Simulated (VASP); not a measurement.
LuNi4Sn:

```
Lu Ni Sn
1.0
     0.00000    3.50210    3.50210
     3.50210    0.00000    3.50210
     3.50210    3.50210    0.00000
Lu Ni Sn
1 4 1
Cartesian
  0.0000 0.0000 0.0000
  4.3636 2.6406 4.3636
  4.3636 4.3636 2.6406
  2.6406 2.6406 2.6406
  2.6406 4.3636 4.3636
  5.2531 5.2531 5.2531
```

- Program: VASP 6.6.1
- Task: relaxation of cell and atoms
- Functional: PBEsol
- Potentials or basis: VASP PAW PBE potentials, release 64 (Lu, Ni, Sn_d)
- Cutoff: 600 eV
- k mesh: 8 × 8 × 8
- Occupations: gaussian, width 0.05 eV
- Spin: no spin polarisation

At the start: pressure -6.4 GPa; volume 14.32 Å³/atom.

Question: Where does the relaxation end?

Answer: Over 14 steps the energy falls by 16.1 meV/atom and the volume is 13.69 Å³/atom (-4.4 %); space group F-43m (No. 216, to 0.1 Å) before and after.

The path:
```csv
step,energy change (eV),largest force (eV/Å),pressure (GPa),volume (Å³)
1,0.0000,0.3980,-6.37,85.90
2,-0.0332,0.0478,6.82,79.02
3,-0.0913,0.2376,0.31,81.95
4,-0.0913,0.2334,0.53,81.87
5,-0.0963,0.0227,0.17,82.03
6,-0.0964,0.0048,0.15,82.02
7,-0.0964,0.0001,0.21,82.01
8,-0.0964,0.0089,-0.15,82.20
9,-0.0965,0.0056,0.00,82.13
10,-0.0965,0.0054,-0.01,82.12
11,-0.0964,0.0028,0.12,82.07
12,-0.0965,0.0051,0.02,82.12
13,-0.0965,0.0053,0.03,82.12
14,-0.0965,0.0002,0.04,82.13
```

Final structure:
```yaml
crystal:
  lattice:
    - [0.00000, 3.45001, 3.45001]
    - [3.45001, 0.00000, 3.45001]
    - [3.45001, 3.45001, 0.00000]
  atoms:
    - { symbol: Lu, position: [0.00000, 0.00000, 0.00000] }
    - { symbol: Ni, position: [0.37524, 0.87427, 0.37524] }
    - { symbol: Ni, position: [0.37524, 0.37524, 0.87427] }
    - { symbol: Ni, position: [0.37524, 0.37524, 0.37524] }
    - { symbol: Ni, position: [0.87427, 0.37524, 0.37524] }
    - { symbol: Sn, position: [0.75000, 0.75000, 0.75000] }
```

Caveat: the PAW data sets were made with another functional, which shifts forces and pressure a little.

Cost: the PBEsol cell relaxation behind this (6 atoms in its input) took 11 min of wall time on one MPI rank of Intel Xeon 6975P-C (Granite Rapids). Command: `mpirun -np 1 vasp_std > vasp.out`. The host was shared with other jobs, which can slow a run.
